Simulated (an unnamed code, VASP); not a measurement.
**Two plane-wave programs on CaBeF2**

INCAR

```
SYSTEM = CaBeF2
ALGO = Normal
EDIFF = 1E-6
ENCUT = 520
GGA = PE
ISIF = 2
ISMEAR = 0
LASPH = .TRUE.
LCHARG = .FALSE.
LREAL = .FALSE.
LWAVE = .FALSE.
NBANDS = 36
NELM = 100
PREC = Accurate
SIGMA = 0.1
```

Contents of KPOINTS:

```
k-points
0
G
  8 8 8
  0 0 0
```

The input POSCAR:

```
CaBeF2
1.0
    0.0000000000      4.0264001244      4.0264001244
    4.0264001244      0.0000000000      4.0264001244
    4.0264001244      4.0264001244      0.0000000000
Ca Be F
2 2 4
Direct
    0.5000000000      0.5000000000      0.5000000000
    0.7500000000      0.7500000000      0.7500000000
    0.0000000000      0.0000000000      0.0000000000
    0.2500000000      0.2500000000      0.2500000000
    0.6250000000      0.1250000000      0.1250000000
    0.1250000000      0.6250000000      0.1250000000
    0.1250000000      0.1250000000      0.6250000000
    0.1250000000      0.1250000000      0.1250000000
```

Input for the unnamed code:

```yaml
crystal:
  lattice:
    - [0.0, 4.0264001244, 4.0264001244]
    - [4.0264001244, 0.0, 4.0264001244]
    - [4.0264001244, 4.0264001244, 0.0]
  atoms:
    - { symbol: Ca, position: [0.5, 0.5, 0.5] }
    - { symbol: Ca, position: [0.75, 0.75, 0.75] }
    - { symbol: Be, position: [0.0, 0.0, 0.0] }
    - { symbol: Be, position: [0.25, 0.25, 0.25] }
    - { symbol: F, position: [0.625, 0.125, 0.125] }
    - { symbol: F, position: [0.125, 0.625, 0.125] }
    - { symbol: F, position: [0.125, 0.125, 0.625] }
    - { symbol: F, position: [0.125, 0.125, 0.125] }
basis:
  ecutwfc: 420
kpoints:
  mp_grid: { grid: [8, 8, 8] }
  band_path:
    path:
      - [[0.0, 0.0, 0.0], [0.5, 0.0, 0.5], [0.625, 0.25, 0.625]]
      - [[0.375, 0.375, 0.75], [0.0, 0.0, 0.0], [0.5, 0.5, 0.5], [0.5, 0.25, 0.75], [0.5, 0.0, 0.5]]
    npoints: 14
hamiltonian:
  xc: pbe
scf:
  occupations: { method: gaussian, width: 0.1 }
  n_extra_bands: 20
output:
  forces: true
  stress: true
  eigenvalues: true
  populations: true
  dos: { projected: true, de: 0.02, nscf_kmesh: { grid: [10, 10, 10] } }
  bader: true
  write_density: true
  write_potential: true
  elf: true
  volumetric_format: npy
```

Alike in both runs: task single point; functional PBE; k mesh 8 × 8 × 8; occupations gaussian, width 0.1 eV; no spin polarisation.

|  | VASP | unnamed code |
| --- | --- | --- |
| version | VASP 6.6.1 | unnamed code |
| potentials or method | VASP PAW PBE potentials, release 64 (Ca_sv, Be, F) | scalar-relativistic, plane waves, PAW |
| plane-wave cutoff (eV) | 520 | 420 |
| valence electrons in the cell | 52 | 52 |

```csv
,VASP,unnamed code,unnamed code less VASP
gap on the k mesh at the Fermi level (eV),none,none,-
pressure (GPa),-0.1,0.0,+0.08
```

A gap of «none» marks a metal or a gap that the smearing closes. The functional is the same, so the differences come from potentials, cutoffs and numerics.

Run times:

- unnamed code: 61 s of wall time on 1 thread of an Arm Neoverse V2, started by `dft run input.yaml --threads 1 --pin off --max-ram 2048MiB --backend cpu --events-out ev --progress --plain --runs-dir out`.

Each run was timed once on a shared host, so it is rough. A time includes anything else that the run computed. The unnamed code was a development build.
